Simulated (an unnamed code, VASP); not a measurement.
## Two plane-wave programs on LuAlN2

```
Al Lu N
1.0
     1.57002    0.90645    5.06199
    -1.57002    0.90645    5.06199
     0.00000   -1.81290    5.06199
Al Lu N
1 1 2
Direct
  0.00000 0.00000 0.00000
  0.50000 0.50000 0.50000
  0.25952 0.25952 0.25952
  0.74048 0.74048 0.74048
```

Alike in both runs: task single point; functional r2SCAN; k mesh 10 × 10 × 10; no spin polarisation.

|  | VASP | unnamed code |
| --- | --- | --- |
| version | VASP 6.6.1 | unnamed code |
| potentials or method | VASP PAW PBE potentials, release 64 (Al, Lu, N) | plane waves, PAW |
| plane-wave cutoff (eV) | 520 | 500 |
| occupations | gaussian, width 0.01 eV | fixed |
| valence electrons in the cell | 38 | 38 |

```csv
,VASP,unnamed code,unnamed code less VASP
gap on the k mesh at the Fermi level (eV),1.05,1.04,-0.008
pressure (GPa),0.9,0.0,-0.88
rms of the force components (eV/Å),0.051,0.000,-0.0514
```

VASP's potentials were made for PBE, not for r2SCAN. Atom by atom the forces differ by 0.052 eV/Å (rms over components).

Spin-orbit coupling is off throughout.

Cost of the runs:

|  | VASP | unnamed code |
| --- | --- | --- |
| wall time | not given | 7.8 s |
| run on | 1 core | 2 threads |
| processor | Intel Xeon 8259CL | Arm Neoverse V2 |
| launch command | `mpirun -np 1 vasp_std > vasp.out` | `dft run input.yaml --threads 2 --pin off --max-ram 2764MiB --backend cpu --events-out ev --progress --plain --runs-dir out` |

Each run was timed once on a host shared with other jobs, which can slow it. A time includes anything else that the run computed. The unnamed code was a development build.
